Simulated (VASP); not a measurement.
Runs of VASP 6.6.1 on HfO2. The structure is that of space group P-3m1 (No. 164), or close to it. The cells are those of the table. 

```csv
cell,k mesh,smearing,gap on the mesh (eV),largest force (eV/Å)
"a = 3.243, b = 3.243, c = 32.000 Å, angles 90.0, 90.0, 120.0°, 3 atoms",9 × 9 × 1,gaussian 0.02 eV,4.88,0.21
"a = 3.243, b = 3.243, c = 32.000 Å, angles 90.0, 90.0, 120.0°, 3 atoms",9 × 9 × 1,gaussian 0.1 eV,4.88,0.21
"a = 3.243, b = 3.243, c = 32.000 Å, angles 90.0, 90.0, 120.0°, 3 atoms",6 × 6 × 1,gaussian 0.1 eV,2.47,(a)
"a = 3.243, b = 3.243, c = 21.394 Å, angles 90.0, 90.0, 120.0°, 3 atoms",9 × 9 × 1,gaussian 0.05 eV,4.88,0.21
```

Alike in all rows: task single point; level PBE+D3(BJ); potentials or basis VASP PAW PBE potentials, release 64 (Hf_pv, O); no spin polarisation; cutoff (eV) 520.

Q: Fill in the values left out.

A: (a) 5.30.

Caveats: spin-orbit coupling is left out, which moves the levels of the heavy elements.

A k mesh can miss the band edges, and the runs leave out spin-orbit coupling on Hf.

Cost: 4 timed runs behind this (PBE+D3(BJ) single point; inputs of 3 atoms) took 33 to 50 s of wall time each, on one MPI rank of Intel Xeon 6975P-C (Granite Rapids). Launch command: `mpirun -np 1 vasp_std > vasp.out`. The hosts were shared with other jobs.
